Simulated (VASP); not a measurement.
The system is CdS.

```
Cd S
1.0
     0.00000    2.93921    2.93921
     2.93921    0.00000    2.93921
     2.93921    2.93921    0.00000
Cd S
1 1
Direct
  0.00000 0.00000 0.00000
  0.25000 0.25000 0.25000
```

Base run:

| Property | Result |
| --- | --- |
| Program | VASP 6.6.1 |
| Functional | r2SCAN |
| Potentials or basis | VASP PAW PBE potentials, release 64 (Cd, S) |
| Cutoff | 550 eV |
| k mesh | 6 × 6 × 6 |
| Occupations | gaussian, width 0.01 eV |
| Spin | no spin polarisation |

Its results: band gap on the k mesh 1.54 eV; pressure 0.3 GPa.

Task: After a change of settings the same cell gave: band gap on the k mesh 0.84 eV; pressure -3.3 GPa. Which change was it?
A. functional from r2SCAN to PBE; cutoff from 550 eV to 500 eV; k mesh from 6 × 6 × 6 to 8 × 8 × 8
B. functional from r2SCAN to LDA; potentials or basis from VASP PAW PBE potentials, release 64 (Cd, S) to VASP PAW LDA potentials, release 64 (Cd, S); cutoff from 550 eV to 500 eV
C. functional from r2SCAN to PBE; cutoff from 550 eV to 500 eV; k mesh from 6 × 6 × 6 to 12 × 12 × 12
D. k mesh from 6 × 6 × 6 to 4 × 4 × 4

Result: B.

Caveats: the structure was generated, so it needn't be the stable form of CdS; the PAW data sets were made with another functional, which shifts forces and pressure a little (at least some runs); the cell stands under tension (at least some runs).

Time and hardware: 6 timed runs behind this (inputs of 2 atoms) took 11 s to 3.3 min of wall time each (median 42 s), on one MPI rank of Intel Xeon 8481C. Among them: LDA single point, 11 s; PBE single point (2 runs), 18 to 50 s each; r2SCAN single point (2 runs), 38 to 46 s each. The times give a sense of scale, and aren't a controlled comparison. The hosts were shared with other jobs, which can slow a run.
